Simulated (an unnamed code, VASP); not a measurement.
## Two plane-wave programs on Cd

```xyz
1
Lattice="0.0000 1.9458 1.9458 1.9458 0.0000 1.9458 1.9458 1.9458 0.0000" Properties=species:S:1:pos:R:3 pbc="T T T"
Cd    0.0000    0.0000    0.0000
```

Alike in both runs: task relaxation of cell and atoms; functional PBE; k mesh 8 × 8 × 8; occupations gaussian, width 0.1 eV; no spin polarisation.

|  | VASP | unnamed code |
| --- | --- | --- |
| version | VASP 6.6.1 | unnamed code |
| potentials or method | VASP PAW PBE potentials, release 64 (Cd_sv_GW), cutoff 630 eV | scalar-relativistic, plane waves, PAW |
| valence electrons in the cell | 20 | 20 |

VASP gave:

| Item | Value |
| --- | --- |
| gap on the k mesh at the Fermi level, each at its own relaxed structure (eV) | none |
| relaxed volume (Å³/atom) | 21.55 |
| relaxed length of the cell vector where the two differ most in proportion (Å) | 3.124 |

Question: Estimate the unnamed code's values.

Answer: gap on the k mesh at the Fermi level, each at its own relaxed structure (eV): none; relaxed volume (Å³/atom): 22.82; relaxed length of the cell vector where the two differ most in proportion (Å): 3.184.

A gap of «none» marks a metal or a gap that the smearing closes. One of these differences is far larger than is usual between the two programs; its cause wasn't traced.

Noted on VASP's run: the volume moved by over 15 %.

How long it took:

- unnamed code: 4.1 s of wall time on 1 thread of an Intel Xeon Platinum 8488C (Sapphire Rapids), started by `dft run input.yaml --threads 1 --pin off --max-ram 2560MiB --backend cpu --events-out ev --progress --plain --runs-dir out`.

Each run was timed once on a shared host, so it is rough. The unnamed code's time covers its whole relaxation, of 9 steps. The unnamed code was a development build. These times show the scale of the cost.
